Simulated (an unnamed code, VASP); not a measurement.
## One calculation of BN, two programs

Contents of POSCAR:

```
BN
1.0
    0.0000000000      1.8556801262      1.7072257161
    1.8556801262      0.0000000000      1.7072257161
    1.8556801262      1.8556801262      0.0000000000
B N
1 1
Direct
    0.0000000000      0.0000000000      0.0000000000
    0.7500000000      0.7500000000      0.7500000000
```

INCAR.step1

```
SYSTEM = BN
PREC     = Accurate       ! precision mode
ENCUT    = 1460           ! plane-wave cutoff, eV
ISMEAR   = 0              ! smearing method
SIGMA    = 0.05           ! smearing width, eV
LREAL    = .False.        ! projectors in reciprocal space
LASPH    = .True.         ! aspherical terms in the spheres
NELM     = 120            ! most SCF steps
NBANDS   = 11             ! bands
GGA      = PE             ! functional
ALGO     = Normal         ! electronic algorithm
EDIFF    = 1E-5           ! SCF threshold, eV
LWAVE    = .True.         ! write WAVECAR
LCHARG   = .False.        ! write CHGCAR
GGA_COMPAT= .False.
```

File INCAR.step2:

```
SYSTEM = BN
PREC     = Accurate       ! precision mode
ENCUT    = 1460           ! plane-wave cutoff, eV
EDIFF    = 1E-6           ! SCF threshold, eV
ISMEAR   = 0              ! smearing method
SIGMA    = 0.05           ! smearing width, eV
LREAL    = .False.        ! projectors in reciprocal space
LASPH    = .True.         ! aspherical terms in the spheres
NELM     = 120            ! most SCF steps
ALGO     = Normal         ! electronic algorithm
ISIF     = 2              ! what is computed and relaxed
LWAVE    = .False.        ! write WAVECAR
LCHARG   = .False.        ! write CHGCAR
METAGGA  = R2SCAN         ! meta-GGA
LMIXTAU  = .True.       
NBANDS   = 11             ! bands
ISTART   = 1            
GGA_COMPAT= .False.
```

KPOINTS

```
Automatic mesh
0
Gamma
  12 12 12
  0 0 0
```

Input for the unnamed code:

```yaml
crystal:
  lattice:
    - [0.0, 1.8556801262, 1.7072257161]
    - [1.8556801262, 0.0, 1.7072257161]
    - [1.8556801262, 1.8556801262, 0.0]
  atoms:
    - { symbol: B, position: [0.0, 0.0, 0.0] }
    - { symbol: "N", position: [0.75, 0.75, 0.75] }
basis:
  ecutwfc: 500
kpoints:
  mp_grid: { grid: [12, 12, 12] }
hamiltonian:
  xc: r2scan
scf:
  occupations: { method: gaussian, width: 0.05 }
output:
  forces: true
  stress: true
  eigenvalues: true
```

Alike in both runs: task single point; functional r2SCAN; k mesh 12 × 12 × 12; occupations gaussian, width 0.05 eV; no spin polarisation.

```csv
,VASP,unnamed code
version,VASP 6.6.1,unnamed code
potentials or method,"VASP PAW PBE potentials, release 64 (B_h, N_h)","scalar-relativistic, plane waves, PAW"
plane-wave cutoff (eV),1460,500
valence electrons in the cell,8,8
```

```csv
,VASP,unnamed code,unnamed code less VASP
gap on the k mesh at the Fermi level (eV),3.60,3.61,+0.007
least direct gap on the mesh (eV),8.75,8.77,+0.019
pressure (GPa),-0.5,-0.1,+0.45
"traceless stress, the component that is largest in VASP (GPa)",31.91,31.82,-0.089
```

VASP's potentials were made for PBE, not for r2SCAN.

Cost of the runs:

|  | unnamed code | VASP |
| --- | --- | --- |
| wall time | 1.9 s | not given |
| run on | 1 thread | 1 core |
| processor | Intel Xeon 6975P-C (Granite Rapids) | Intel Xeon Platinum 8259CL (Skylake/Cascade Lake) |
| launch command | `dft run input.yaml --threads 1 --pin off --max-ram 2560MiB --backend cpu --events-out ev --progress --plain --runs-dir out` | `mpirun -np 1 vasp_std > vasp.out` |

Each time is that of a single run on a host shared with other jobs, which can slow it. A time includes anything else that the run computed. The unnamed code was a development build.
